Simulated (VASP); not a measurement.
# WS2 (P6_3/mmc) in VASP: further runs

The runs below take WS2 through single point, relaxation of cell and atoms, with PBE.

Program: VASP 6.6.1. These are calculated values, not measurements. Logs are shortened: lines on timing, memory, paths and dates and some standing lists are left out, and cuts for length are marked.

### 1 The cell of the first run

The structure is hexagonal, space group P6_3/mmc (No. 194). Conventional cell: a = 3.188 Å, b = 3.188 Å, c = 14.937 Å, α = 90.00°, β = 90.00°, γ = 120.00°. W (site symmetry -6m2) has 6 S at 2.42 Å and 6 W at 3.19 Å within 3.2 Å. Within 3.2 Å of S (site symmetry 3m) lie 3 W at 2.42 Å and 7 S at 3.14 to 3.19 Å.

### 2 Single point, PBE

The input, INCAR:

```
SYSTEM = WS2
ALGO = Normal
EDIFF = 1E-6
ENCUT = 520
GGA = PE
ISIF = 2
ISMEAR = 0
LASPH = .True.
LCHARG = .False.
LREAL = .False.
LWAVE = .False.
NBANDS = 35
NELM = 80
PREC = Accurate
SIGMA = 0.02
```

The input, KPOINTS:

```
k-points
0
Gamma
  9 9 2
  0 0 0
```

The input, POSCAR:

```
WS2
1.0
    3.1878206267      0.0000000000      0.0000000000
   -1.5939103133      2.7607336454      0.0000000000
    0.0000000000      0.0000000000     14.9373861035
W S
2 4
Direct
    0.0000000000      0.0000000000      0.2500000000
    0.0000000000      0.0000000000      0.7500000000
    0.3333333333      0.6666666667      0.1448354532
    0.6666666667      0.3333333333      0.6448354532
    0.6666666667      0.3333333333      0.8551645468
    0.3333333333      0.6666666667      0.3551645468
```

Potentials or basis: VASP PAW PBE potentials, release 64 (W_sv, S).

Started as:

```console
$ cat potpaw_PBE.64/W_sv/POTCAR potpaw_PBE.64/S/POTCAR > POTCAR
$ mpirun -np 1 vasp_std > vasp.out
```

OUTCAR:

```text
SYSTEM = WS2
   EDIFF = 1E-6
   ENCUT = 520
   GGA = PE
   ISIF = 2
   ISMEAR = 0
   LASPH = .True.
   LREAL = .False.
   NELM = 80
   PREC = Accurate

 ion  position               nearest neighbor table
   1  0.000  0.000  0.250-   3 2.42   6 2.42   3 2.42   6 2.42   3 2.42   6 2.42
   2  0.000  0.000  0.750-   4 2.42   5 2.42   4 2.42   5 2.42   4 2.42   5 2.42
   3  0.333  0.667  0.145-   1 2.42   1 2.42   1 2.42
   4  0.667  0.333  0.645-   2 2.42   2 2.42   2 2.42
   5  0.667  0.333  0.855-   2 2.42   2 2.42   2 2.42
   6  0.333  0.667  0.355-   1 2.42   1 2.42   1 2.42

  LATTYP: Found a hexagonal cell.
 ALAT       =     3.1878206267
 C/A-ratio  =     4.6857674420

  Lattice vectors:

 A1 = (   3.1878206267,   0.0000000000,   0.0000000000)
 A2 = (  -1.5939103133,   2.7607336454,   0.0000000000)
 A3 = (   0.0000000000,   0.0000000000,  14.9373861035)

Analysis of symmetry for initial positions (statically):
=====================================================================
 Subroutine PRICEL returns:
 Original cell was already a primitive cell.

 Routine SETGRP: Setting up the symmetry group for a
 hexagonal supercell.

 Subroutine GETGRP returns: Found 24 space group operations
 (whereof 12 operations were pure point group operations)
 out of a pool of 24 trial point group operations.

The static configuration has the point symmetry D_3d.
 The point group associated with its full space group is D_6h.

Analysis of symmetry for dynamics (positions and initial velocities):
=====================================================================
 Subroutine PRICEL returns:
 Original cell was already a primitive cell.

 Routine SETGRP: Setting up the symmetry group for a
 hexagonal supercell.

 Subroutine GETGRP returns: Found 24 space group operations
 (whereof 12 operations were pure point group operations)
 out of a pool of 24 trial point group operations.

The dynamic configuration has the point symmetry D_3d.
 The point group associated with its full space group is D_6h.

 Subroutine INISYM returns: Found 24 space group operations
 (whereof 12 operations are pure point group operations),
 and found     1 'primitive' translations

----------------------------------------------------------------------------------------

                                     Primitive cell

  volume of cell :     131.4598

  direct lattice vectors                    reciprocal lattice vectors
     3.187820627  0.000000000  0.000000000     0.313693936  0.181111278  0.000000000
    -1.593910313  2.760733645  0.000000000     0.000000000  0.362222557  0.000000000
     0.000000000  0.000000000 14.937386103     0.000000000  0.000000000  0.066946117

  length of vectors
     3.187820627  3.187820627 14.937386103     0.362222557  0.362222557  0.066946117

  position of ions in fractional coordinates (direct lattice)
     0.000000000  0.000000000  0.250000000
     0.000000000  0.000000000  0.750000000
     0.333333333  0.666666667  0.144835453
     0.666666667  0.333333333  0.644835453
     0.666666667  0.333333333  0.855164547
     0.333333333  0.666666667  0.355164547

  ion indices of the primitive-cell ions
   primitive index   ion index
                 1           1
                 2           2
                 3           3
                 4           4
                 5           5
                 6           6

----------------------------------------------------------------------------------------

 KPOINTS: k-points

Automatic generation of k-mesh.
 Grid dimensions read from file:
 generate k-points for:    9    9    2

 Generating k-lattice:

  Cartesian coordinates                     Fractional coordinates (reciprocal lattice)
     0.034854882  0.020123475  0.000000000     0.111111111  0.000000000  0.000000000
     0.000000000  0.040246951  0.000000000     0.000000000  0.111111111  0.000000000
     0.000000000  0.000000000  0.033473059     0.000000000  0.000000000  0.500000000

  Length of vectors
     0.040246951  0.040246951  0.033473059

  Shift w.r.t. Gamma in fractional coordinates (k-lattice)
     0.000000000  0.000000000  0.000000000

 Subroutine IBZKPT returns following result:
 ===========================================

 Found     24 irreducible k-points:

 Following reciprocal coordinates:
            Coordinates               Weight
  0.000000  0.000000  0.000000      1.000000
  0.111111 -0.000000  0.000000      6.000000
  0.222222 -0.000000  0.000000      6.000000
  0.333333 -0.000000  0.000000      6.000000
  0.444444 -0.000000  0.000000      6.000000
  0.111111  0.111111  0.000000      6.000000
[... 16 lines left out ...]
  0.333333  0.222222  0.500000     12.000000
  0.333333  0.333333  0.500000      2.000000
   k-points           NKPTS =     24   k-points in BZ     NKDIM =     24   number of bands    NBANDS=     35
   number of dos      NEDOS =    301   number of ions     NIONS =      6
   total plane-waves  NPLWV =  64512
   dimension x,y,z NGX =    24 NGY =   24 NGZ =  112
   dimension x,y,z NGXF=    48 NGYF=   48 NGZF=  224
   ions per type =               2   4
   NGX,Y,Z   is equivalent  to a cutoff of  12.52, 12.52, 12.47 a.u.
   NGXF,Y,Z  is equivalent  to a cutoff of  25.03, 25.03, 24.93 a.u.
 SYSTEM =  WS2
   PREC   = accura    normal or accurate (medium, high low for compatibility)
   ISTART =      0    job   : 0-new  1-cont  2-samecut
   ICHARG =      2    charge: 1-file 2-atom 10-const
   ISPIN  =      1    spin polarized calculation?
   LNONCOLLINEAR =      F non collinear calculations
   LSORBIT =      F    spin-orbit coupling
   LASPH  =      T    aspherical Exc in radial PAW
   ENCUT  =  520.0 eV  38.22 Ry    6.18 a.u.   5.93  5.93 27.77*2*pi/ulx,y,z
   NELM   =     80;   NELMIN=  2; NELMDL= -5     # of ELM steps
   EDIFF  = 0.1E-05   stopping-criterion for ELM
   LREAL  =      F    real-space projection
   EDIFFG = 0.1E-04   stopping-criterion for IOM
   NSW    =      0    number of steps for IOM
   IBRION =     -1    ionic relax: 0-MD 1-quasi-New 2-CG
   NFREE  =      0    steps in history (QN), initial steepest desc. (CG)
   ISIF   =      2    stress and relaxation
   ISYM   =      2    0-nonsym 1-usesym 2-fastsym
   POTIM  = 0.5000    time-step for ionic-motion
   TEBEG  =    0.0;   TEEND  =   0.0 temperature during run
   PSTRESS=    0.0 pullay stress
   NELECT =      52.0000    total number of electrons
   NUPDOWN=      -1.0000    fix difference up-down
   EMIN   =  10.00;   EMAX   =-10.00  energy-range for DOS
   EFERMI =   0.00;   METHOD = LEGACY
   ISMEAR =     0;   SIGMA  =   0.02  broadening in eV -4-tet -1-fermi 0-gaus
   EFERMI_NEDOS =   21; number of points for ismear=-14 and -15
   IALGO  =     38    algorithm
   IMIX   =      4    mixing-type and parameters
     AMIX     =   0.40;   BMIX     =  1.00
     AMIX_MAG =   1.60;   BMIX_MAG =  1.00
  volume/ion in A,a.u.               =      21.91       147.86
  Fermi-wavevector in a.u.,A,eV,Ry     =   1.201743  2.270965 19.649348  1.444186
  Thomas-Fermi vector in A             =   2.337544
   LORBIT       =      0    0 simple, 1 ext, 2 COOP (PROOUT), +10 PAW based schemes
   GGA     = PE    functional components
   LHFCALC =     F    Hartree Fock is set to
   AEXX    =    0.0000 exact exchange contribution
   IVDW    =     0    specifies the selected vdW correction
   LEPSILON=     F    determine dielectric tensor
   LRPA    =     F    only Hartree local field effects (RPA)
 non-spin polarized calculation
 Gauss-broadening in eV      SIGMA  =   0.02
  energy-cutoff  :      520.00
  volume of cell :      131.46
 maximum number of plane-waves:      3564
 NGX is ok and might be reduce to    24
   NGX = 11   NGY = 11   NGZ = 55

 number of electron      52.0000001 magnetization

 Free energy of the ion-electron system (eV)
  ---------------------------------------------------
  ext. energy  EPLUGINS =         0.00000000
  ---------------------------------------------------
  free energy    TOTEN  =       -47.36239142 eV

  energy without entropy =      -47.36239142  energy(sigma->0) =      -47.36239142

 E-fermi :   4.8623     XC(G=0):  -9.4613

 val. band max:        4.6299187347   @ k =   0.0000   0.0000   0.0000
 cond. band min:       6.2751586168   @ k =   0.3333   0.3333   0.0000
 fundamental gap:      1.6452398821
 Fermi energy:         4.8623084147

 k-point     1 :       0.0000    0.0000    0.0000
  band No.  band energies     occupation
      1     -69.5781      2.00000
      2     -69.5781      2.00000
      3     -33.8065      2.00000
      4     -33.8065      2.00000
      5     -33.6622      2.00000
      6     -33.6622      2.00000
[... 27 lines left out ...]
     34       7.4861      0.00000
     35       9.4922      0.00000

 k-point     2 :       0.1111   -0.0000    0.0000
  band No.  band energies     occupation
      1     -69.5762      2.00000
      2     -69.5762      2.00000
      3     -33.7995      2.00000
      4     -33.7995      2.00000
      5     -33.7010      2.00000
      6     -33.7010      2.00000
[... 27 lines left out ...]
     34       7.6957      0.00000
     35      10.2518      0.00000

 k-point     3 :       0.2222   -0.0000    0.0000
  band No.  band energies     occupation
      1     -69.5714      2.00000
      2     -69.5714      2.00000
      3     -33.7981      2.00000
      4     -33.7981      2.00000
      5     -33.7819      2.00000
      6     -33.7819      2.00000
[... 27 lines left out ...]
     34       8.3884      0.00000
     35      11.0325      0.00000
[... 723 lines left out ...]
 k-point    23 :       0.3333    0.2222    0.5000
  band No.  band energies     occupation
      1     -69.5608      2.00000
      2     -69.5608      2.00000
      3     -33.9378      2.00000
      4     -33.9378      2.00000
      5     -33.8153      2.00000
      6     -33.8153      2.00000
[... 27 lines left out ...]
     34       9.5599      0.00000
     35      10.7744      0.00000

 k-point    24 :       0.3333    0.3333    0.5000
  band No.  band energies     occupation
      1     -69.5598      2.00000
      2     -69.5598      2.00000
      3     -33.9043      2.00000
      4     -33.9043      2.00000
      5     -33.8725      2.00000
      6     -33.8725      2.00000
[... 27 lines left out ...]
     34       9.9503      0.00000
     35      11.0475      0.00000

------------------------ aborting loop because EDIFF is reached ----------------------------------------

  FORCE on cell =-STRESS in cart. coord.  units (eV):
  Direction    XX          YY          ZZ          XY          YZ          ZX
  --------------------------------------------------------------------------------------
  -------------------------------------------------------------------------------------
  Total       -0.0192827     -0.0192827      0.0159974     -0.0000000     -0.0000000      0.0000000
  in kB       -0.2350090     -0.2350090      0.1949701     -0.0000000     -0.0000000      0.0000000
  external PRESSURE =      -0.0916826 kB  Pullay stress =       0.0000000 kB

 VOLUME and BASIS-vectors are now :
 -----------------------------------------------------------------------------
  energy-cutoff  :      520.00
  volume of cell :      131.46
      direct lattice vectors                 reciprocal lattice vectors
     3.187820627  0.000000000  0.000000000     0.313693936  0.181111278  0.000000000
    -1.593910313  2.760733645  0.000000000     0.000000000  0.362222557  0.000000000
     0.000000000  0.000000000 14.937386103     0.000000000  0.000000000  0.066946117

 POSITION                                       TOTAL-FORCE (eV/Angst)
 -----------------------------------------------------------------------------------
      0.00000      0.00000      3.73435         0.000000      0.000000      0.000000
      0.00000      0.00000     11.20304        -0.000000      0.000000      0.000000
     -0.00000      1.84049      2.16346         0.000000      0.000000     -0.005060
      1.59391      0.92024      9.63216        -0.000000     -0.000000     -0.005060
      1.59391      0.92024     12.77392        -0.000000     -0.000000      0.005060
     -0.00000      1.84049      5.30523         0.000000      0.000000      0.005060
 -----------------------------------------------------------------------------------
    total drift:                               -0.000000      0.000000      0.000000

  FREE ENERGIE OF THE ION-ELECTRON SYSTEM (eV)
  ---------------------------------------------------
  free  energy   TOTEN  =       -47.3623914207 eV

  energy  without entropy=      -47.3623914207  energy(sigma->0) =      -47.36239142
```

It took 2.1 min on 1 thread of Intel Xeon 6975P-C (Granite Rapids), shared host; peak memory 0.28 GiB.

Results:

| Item | Value |
| --- | --- |
| Free energy | -47.3624 eV |
| Pressure | 0.0 GPa |
| Largest force | 0.005 eV/Å |
| Band gap on the k mesh | 1.65 eV (least direct gap 1.81 eV) |

Forces on the atoms (eV/Å):
```
W    0.000  0.000  0.000
W    0.000  0.000  0.000
S    0.000  0.000 -0.005
S    0.000  0.000 -0.005
S    0.000  0.000  0.005
S    0.000  0.000  0.005
```

Levels at points of the mesh, in eV from the valence-band top:
| k point | band 24 | band 25 | band 26 | band 27 | band 28 | band 29 |
| --- | --- | --- | --- | --- | --- | --- |
| (0.00, 0.00, 0.00) | -1.78 | -0.40 | 0.00 | 2.70 | 2.70 | 2.71 |
| (0.00, 0.00, 0.50) | -1.78 | -0.17 | -0.17 | 2.70 | 2.70 | 2.70 |

Caveat: spin-orbit coupling is left out, which moves the levels of the heavy elements; this functional lacks dispersion, which binds layers or chains, so the pressure and a relaxed spacing across them are unreliable.

### 3 Relaxation of cell and atoms, PBE

This run uses another cell than the first one, of 21.52 Å³/atom.

The input, INCAR:

```
SYSTEM = WS2
  PREC = Accurate
  ENCUT = 600
  EDIFF = 1E-7
  ISMEAR = 0
  SIGMA = 0.02
  LREAL = .FALSE.
  LASPH = .TRUE.
  NELM = 60
  ALGO = Normal
  ISIF = 3
  LWAVE = .FALSE.
  LCHARG = .FALSE.
  GGA = PE
  IBRION = 2
  NSW = 80
  EDIFFG = -0.01
```

The input, KPOINTS:

```
regular mesh
0
G
  9 9 2
  0 0 0
```

The input, POSCAR:

```
WS2
1.0
    3.2931753962      0.0000000000      0.0000000000
   -1.6465876981      2.8519735523      0.0000000000
    0.0000000000      0.0000000000     13.7496888080
W S
2 4
Direct
    0.0000000000      0.0000000000      0.2500000000
    0.0000000000      0.0000000000      0.7500000000
    0.3333333333      0.6666666667      0.1379011226
    0.6666666667      0.3333333333      0.6379011226
    0.6666666667      0.3333333333      0.8620988774
    0.3333333333      0.6666666667      0.3620988774
```

Potentials or basis: VASP PAW PBE potentials, release 64 (W_sv, S).

Started as:

```console
$ cat potpaw_PBE.64/W_sv/POTCAR potpaw_PBE.64/S/POTCAR > POTCAR
$ mpirun -np 1 vasp_std > vasp.out
```

It took 30 min on 1 thread of Intel Xeon 6975P-C (Granite Rapids), shared host; peak memory 0.36 GiB.

Results (log left out):

| Quantity | Value |
| --- | --- |
| Free energy | -47.3628 eV |
| Relaxed volume | 21.61 Å³/atom |
| Relaxed cell | a = 3.188 Å, b = 3.188 Å, c = 14.730 Å, α = 90.00°, β = 90.00°, γ = 120.00° |
| Space group after relaxing (to 0.1 Å) | P6_3/mmc (No. 194) |
| Energy gained by relaxing | 34.1 meV/atom |
| Ionic steps | 19 |
| Pressure after relaxing | 0.0 GPa |
| Largest force after relaxing | 0.005 eV/Å |
| Band gap on the k mesh | 1.62 eV (least direct gap 1.81 eV) |

Forces on the atoms (eV/Å):
```
W    0.000  0.000  0.000
W    0.000  0.000  0.000
S    0.000  0.000  0.005
S    0.000  0.000  0.005
S    0.000  0.000 -0.005
S    0.000  0.000 -0.005
```

Step by step:
```csv
step,energy change (eV),largest force (eV/Å),pressure (GPa),volume (Å³)
1,0.0000,0.1180,-5.31,129.14
2,0.0371,1.3224,10.23,116.17
3,-0.1562,0.5108,1.20,122.78
4,-0.1824,0.3547,-0.77,122.61
5,-0.1976,0.0407,-0.07,122.68
6,-0.1976,0.0301,-0.05,122.69
7,-0.1978,0.0121,0.15,122.59
8,-0.1978,0.0079,0.20,122.57
9,-0.1979,0.0141,0.18,122.62
10,-0.1982,0.0325,0.13,122.78
11,-0.1984,0.0688,0.04,123.09
12,-0.1986,0.0678,0.04,123.15
13,-0.1989,0.0650,0.05,123.32
14,-0.1996,0.0588,0.06,123.67
15,-0.2008,0.0458,0.09,124.37
16,-0.2027,0.0163,0.17,125.78
17,-0.2042,0.0575,0.41,128.58
18,-0.2047,0.0204,0.15,129.23
19,-0.2049,0.0047,-0.03,129.67
```

Final structure:
```cif
data_structure
_symmetry_space_group_name_H-M 'P 1'
_symmetry_Int_Tables_number 1
_cell_length_a 3.1883
_cell_length_b 3.1883
_cell_length_c 14.7299
_cell_angle_alpha 90.000
_cell_angle_beta 90.000
_cell_angle_gamma 120.000
_cell_volume 129.67
loop_
_atom_site_label
_atom_site_type_symbol
_atom_site_fract_x
_atom_site_fract_y
_atom_site_fract_z
_atom_site_occupancy
W1 W 0.00000 0.00000 0.25000 1
W2 W 0.00000 0.00000 0.75000 1
S1 S 0.33333 0.66667 0.14334 1
S2 S 0.66667 0.33333 0.64334 1
S3 S 0.66667 0.33333 0.85666 1
S4 S 0.33333 0.66667 0.35666 1
```

Levels at points of the mesh, in eV from the valence-band top:
```
           k point  band 23  band 24  band 25  band 26  band 27  band 28  band 29  band 30
(0.00, 0.00, 0.00)    -1.80    -1.80    -0.44     0.00     2.67     2.67     2.69     2.69
(0.00, 0.00, 0.50)    -1.80    -1.80    -0.19    -0.19     2.68     2.68     2.68     2.68
```

Caveat: spin-orbit coupling is left out, which moves the levels of the heavy elements; this functional lacks dispersion, which binds layers or chains, so the pressure and a relaxed spacing across them are unreliable.
